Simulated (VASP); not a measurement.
# C in VASP: single point with PBEsol

Aim: the single point of C with PBEsol.

Program: VASP 6.6.1. These are calculated values, not measurements. Logs are shortened: lines on timing, memory, paths and dates and some standing lists are left out, and cuts for length are marked.

### 1 The cell of the first run

The cell holds a sheet with vacuum, 2 atoms: a = 2.459 Å, b = 2.459 Å, c = 23.800 Å, α = 90.00°, β = 90.00°, γ = 120.00°.

### 2 Single point, PBEsol

INCAR reads:

```
SYSTEM = C
  PREC = Accurate
  ENCUT = 520
  EDIFF = 1E-6
  ISMEAR = 0
  SIGMA = 0.03
  LREAL = .FALSE.
  LASPH = .TRUE.
  NELM = 120
  ALGO = Normal
  ISIF = 2
  LWAVE = .FALSE.
  LCHARG = .FALSE.
  LDIPOL = .TRUE.
  IDIPOL = 3
  DIPOL = 0.5 0.5 0.294
  GGA = PS
  NBANDS = 11
  GGA_COMPAT = .FALSE.
  NELMDL = -8
```

KPOINTS reads:

```
Automatic mesh
0
G
  18 18 1
  0 0 0
```

POSCAR reads:

```
C
1.0
    2.4586883825      0.0000000000      0.0000000000
   -1.2293441913      2.1292865993      0.0000000000
    0.0000000000      0.0000000000     23.8000000000
C
2
Direct
    0.3333333333      0.6666666667      0.2941176471
    0.6666666667      0.3333333333      0.2941176471
```

Potentials or basis: VASP PAW PBE potentials, release 64 (C).

Run with:

```
$ cat potpaw_PBE.64/C/POTCAR > POTCAR
$ mpirun -np 1 vasp_std > vasp.out
```

OUTCAR:

```text
SYSTEM = C
   PREC = Accurate
   ENCUT = 520
   EDIFF = 1E-6
   ISMEAR = 0
   LREAL = .FALSE.
   LASPH = .TRUE.
   NELM = 120
   ISIF = 2
   GGA = PS
   NELMDL = -8

 ion  position               nearest neighbor table
   1  0.333  0.667  0.294-   2 1.42   2 1.42   2 1.42
   2  0.667  0.333  0.294-   1 1.42   1 1.42   1 1.42

  LATTYP: Found a hexagonal cell.
 ALAT       =     2.4586883825
 C/A-ratio  =     9.6799578871

  Lattice vectors:

 A1 = (   2.4586883825,   0.0000000000,   0.0000000000)
 A2 = (  -1.2293441913,   2.1292865993,   0.0000000000)
 A3 = (   0.0000000000,   0.0000000000,  23.8000000000)

Analysis of symmetry for initial positions (statically):
=====================================================================
 Subroutine PRICEL returns:
 Original cell was already a primitive cell.

 Routine SETGRP: Setting up the symmetry group for a
 hexagonal supercell.

 Subroutine GETGRP returns: Found 24 space group operations
 (whereof 12 operations were pure point group operations)
 out of a pool of 24 trial point group operations.

The static configuration has the point symmetry C_6v.
 The point group associated with its full space group is D_6h.

Analysis of symmetry for dynamics (positions and initial velocities):
=====================================================================
 Subroutine PRICEL returns:
 Original cell was already a primitive cell.

 Routine SETGRP: Setting up the symmetry group for a
 hexagonal supercell.

 Subroutine GETGRP returns: Found 24 space group operations
 (whereof 12 operations were pure point group operations)
 out of a pool of 24 trial point group operations.

The dynamic configuration has the point symmetry C_6v.
 The point group associated with its full space group is D_6h.

 Subroutine INISYM returns: Found 24 space group operations
 (whereof 12 operations are pure point group operations),
 and found     1 'primitive' translations

----------------------------------------------------------------------------------------

                                     Primitive cell

  volume of cell :     124.5990

  direct lattice vectors                    reciprocal lattice vectors
     2.458688383  0.000000000  0.000000000     0.406720920  0.234820432  0.000000000
    -1.229344191  2.129286599  0.000000000     0.000000000  0.469640865  0.000000000
     0.000000000  0.000000000 23.800000000     0.000000000  0.000000000  0.042016807

  length of vectors
     2.458688383  2.458688383 23.800000000     0.469640865  0.469640865  0.042016807

  position of ions in fractional coordinates (direct lattice)
     0.333333333  0.666666667  0.294117647
     0.666666667  0.333333333  0.294117647

  ion indices of the primitive-cell ions
   primitive index   ion index
                 1           1
                 2           2

----------------------------------------------------------------------------------------

 KPOINTS: Automatic mesh

Automatic generation of k-mesh.
 Grid dimensions read from file:
 generate k-points for:   18   18    1

 Generating k-lattice:

  Cartesian coordinates                     Fractional coordinates (reciprocal lattice)
     0.022595607  0.013045580  0.000000000     0.055555556  0.000000000  0.000000000
     0.000000000  0.026091159  0.000000000     0.000000000  0.055555556  0.000000000
     0.000000000  0.000000000  0.042016807     0.000000000  0.000000000  1.000000000

  Length of vectors
     0.026091159  0.026091159  0.042016807

  Shift w.r.t. Gamma in fractional coordinates (k-lattice)
     0.000000000  0.000000000  0.000000000

 Subroutine IBZKPT returns following result:
 ===========================================

 Found     37 irreducible k-points:

 Following reciprocal coordinates:
            Coordinates               Weight
  0.000000  0.000000  0.000000      1.000000
  0.055556  0.000000  0.000000      6.000000
  0.111111  0.000000  0.000000      6.000000
  0.166667  0.000000  0.000000      6.000000
  0.222222  0.000000  0.000000      6.000000
  0.277778 -0.000000  0.000000      6.000000
[... 16 lines left out ...]
  0.333333  0.111111  0.000000     12.000000
  0.388889  0.111111  0.000000     12.000000
 [... further k-points ...]
   k-points           NKPTS =     37   k-points in BZ     NKDIM =     37   number of bands    NBANDS=     11
   number of dos      NEDOS =    301   number of ions     NIONS =      2
   total plane-waves  NPLWV =  58320
   dimension x,y,z NGX =    18 NGY =   18 NGZ =  180
   dimension x,y,z NGXF=    36 NGYF=   36 NGZF=  360
   ions per type =               2
   NGX,Y,Z   is equivalent  to a cutoff of  12.17, 12.17, 12.57 a.u.
   NGXF,Y,Z  is equivalent  to a cutoff of  24.34, 24.34, 25.15 a.u.
 SYSTEM =  C
   PREC   = accura    normal or accurate (medium, high low for compatibility)
   ISTART =      0    job   : 0-new  1-cont  2-samecut
   ICHARG =      2    charge: 1-file 2-atom 10-const
   ISPIN  =      1    spin polarized calculation?
   LNONCOLLINEAR =      F non collinear calculations
   LSORBIT =      F    spin-orbit coupling
   LASPH  =      T    aspherical Exc in radial PAW
   ENCUT  =  520.0 eV  38.22 Ry    6.18 a.u.   4.57  4.57 44.25*2*pi/ulx,y,z
   NELM   =    120;   NELMIN=  2; NELMDL= -8     # of ELM steps
   EDIFF  = 0.1E-05   stopping-criterion for ELM
   LREAL  =      F    real-space projection
   EDIFFG = 0.1E-04   stopping-criterion for IOM
   NSW    =      0    number of steps for IOM
   IBRION =     -1    ionic relax: 0-MD 1-quasi-New 2-CG
   NFREE  =      0    steps in history (QN), initial steepest desc. (CG)
   ISIF   =      2    stress and relaxation
   ISYM   =      2    0-nonsym 1-usesym 2-fastsym
   POTIM  = 0.5000    time-step for ionic-motion
   TEBEG  =    0.0;   TEEND  =   0.0 temperature during run
   PSTRESS=    0.0 pullay stress
   NELECT =       8.0000    total number of electrons
   NUPDOWN=      -1.0000    fix difference up-down
   EMIN   =  10.00;   EMAX   =-10.00  energy-range for DOS
   EFERMI =   0.00;   METHOD = LEGACY
   ISMEAR =     0;   SIGMA  =   0.03  broadening in eV -4-tet -1-fermi 0-gaus
   EFERMI_NEDOS =   21; number of points for ismear=-14 and -15
   IALGO  =     38    algorithm
   IMIX   =      4    mixing-type and parameters
     AMIX     =   0.40;   BMIX     =  1.00
     AMIX_MAG =   1.60;   BMIX_MAG =  1.00
  volume/ion in A,a.u.               =      62.30       420.42
  Fermi-wavevector in a.u.,A,eV,Ry     =   0.655541  1.238793  5.846889  0.429734
  Thomas-Fermi vector in A             =   1.726450
   LORBIT       =      0    0 simple, 1 ext, 2 COOP (PROOUT), +10 PAW based schemes
   GGA     = PS    functional components
   LHFCALC =     F    Hartree Fock is set to
   AEXX    =    0.0000 exact exchange contribution
   IVDW    =     0    specifies the selected vdW correction
   LEPSILON=     F    determine dielectric tensor
   LRPA    =     F    only Hartree local field effects (RPA)
 non-spin polarized calculation
 Gauss-broadening in eV      SIGMA  =   0.03
  energy-cutoff  :      520.00
  volume of cell :      124.60
 maximum number of plane-waves:      3406
   NGX =  9   NGY =  9   NGZ = 89

 dipolmoment           0.000000      0.000000     -0.000000 electrons x Angstroem

 number of electron       7.9999997 magnetization

 dipolmoment           0.000000      0.000000      0.000001 electrons x Angstroem

 Free energy of the ion-electron system (eV)
  ---------------------------------------------------
  ext. energy  EPLUGINS =         0.00000000
  ---------------------------------------------------
  free energy    TOTEN  =       -19.28209581 eV

  energy without entropy =      -19.28188685  energy(sigma->0) =      -19.28199133

 E-fermi :  -3.0345     XC(G=0):  -1.8186

 val. band max:       -3.0344752768   @ k =   0.3333   0.3333   0.0000
 cond. band min:      -3.0344752716   @ k =   0.3333   0.3333   0.0000
 fundamental gap:      0.0000000052
 Fermi energy:        -3.0344752744

 k-point     1 :       0.0000    0.0000    0.0000
  band No.  band energies     occupation
      1     -22.5901      2.00000
      2     -10.7433      2.00000
      3      -6.0373      2.00000
      4      -6.0373      2.00000
      5       0.3434      0.00000
      6       1.1225      0.00000
      7       1.3633      0.00000
      8       1.9680      0.00000
      9       2.2880      0.00000
     10       3.4195      0.00000
     11       3.8488      0.00000

 k-point     2 :       0.0556    0.0000    0.0000
  band No.  band energies     occupation
      1     -22.5167      2.00000
      2     -10.6553      2.00000
      3      -6.3359      2.00000
      4      -6.1966      2.00000
      5       0.4427      0.00000
      6       1.2236      0.00000
      7       1.4655      0.00000
      8       2.0695      0.00000
      9       2.3894      0.00000
     10       3.5204      0.00000
     11       3.9489      0.00000

 k-point     3 :       0.1111    0.0000    0.0000
  band No.  band energies     occupation
      1     -22.2970      2.00000
      2     -10.3922      2.00000
      3      -7.1564      2.00000
      4      -6.6191      2.00000
      5       0.7408      0.00000
      6       1.5267      0.00000
      7       1.7722      0.00000
      8       2.3740      0.00000
      9       2.6937      0.00000
     10       3.8229      0.00000
     11       4.2489      0.00000
[... 267 lines left out ...]
 k-point    23 :       0.3333    0.1111    0.0000
  band No.  band energies     occupation
      1     -18.8709      2.00000
      2     -13.9535      2.00000
      3     -10.0659      2.00000
      4      -6.5035      2.00000
      5       0.3013      0.00000
      6       5.4507      0.00000
      7       5.8218      0.00000
      8       6.3231      0.00000
      9       6.6795      0.00000
     10       7.2165      0.00000
     11       7.5657      0.00000

 k-point    24 :       0.3889    0.1111    0.0000
  band No.  band energies     occupation
      1     -17.8662      2.00000
      2     -15.2590      2.00000
      3     -10.2914      2.00000
      4      -5.5930      2.00000
      5      -0.9028      0.00000
      6       5.6702      0.00000
      7       6.9501      0.00000
      8       7.7557      0.00000
      9       8.2110      0.00000
     10       8.6934      0.00000
     11       9.0773      0.00000

 [... further k-points ...]

------------------------ aborting loop because EDIFF is reached ----------------------------------------

 vacuum level on the upper side and lower side of the slab       (xc-potential included)        -0.010        -0.010

  FORCE on cell =-STRESS in cart. coord.  units (eV):
  Direction    XX          YY          ZZ          XY          YZ          ZX
  --------------------------------------------------------------------------------------
  -------------------------------------------------------------------------------------
  Total        0.1227337      0.1227337     -0.0103661     -0.0000000      0.0000000     -0.0000000
  in kB        1.5781925      1.5781925     -0.1332941     -0.0000000      0.0000000     -0.0000000
  external PRESSURE =       1.0076969 kB  Pullay stress =       0.0000000 kB

 VOLUME and BASIS-vectors are now :
 -----------------------------------------------------------------------------
  energy-cutoff  :      520.00
  volume of cell :      124.60
      direct lattice vectors                 reciprocal lattice vectors
     2.458688383  0.000000000  0.000000000     0.406720920  0.234820432  0.000000000
    -1.229344191  2.129286599  0.000000000     0.000000000  0.469640865  0.000000000
     0.000000000  0.000000000 23.800000000     0.000000000  0.000000000  0.042016807

 POSITION                                       TOTAL-FORCE (eV/Angst)
 -----------------------------------------------------------------------------------
     -0.00000      1.41952      7.00000        -0.000000     -0.000000      0.000000
      1.22934      0.70976      7.00000         0.000000      0.000000      0.000000
 -----------------------------------------------------------------------------------
    total drift:                                0.000000      0.000000      0.000006

  FREE ENERGIE OF THE ION-ELECTRON SYSTEM (eV)
  ---------------------------------------------------
  free  energy   TOTEN  =       -19.2820958092 eV

  energy  without entropy=      -19.2818868501  energy(sigma->0) =      -19.28199133

 vacuum level on the upper side and lower side of the slab         1.258         1.258
```

Run time: 85 s. Hardware: 1 thread of Intel Xeon 8481C, shared host; peak memory 0.23 GiB.

Results:

```yaml
Free_energy: -19.2821 eV
Band_gap_on_the_k_mesh: zero (filled and empty bands touch)
```

Caveat: the PAW data sets were made with another functional, which shifts forces and pressure a little.
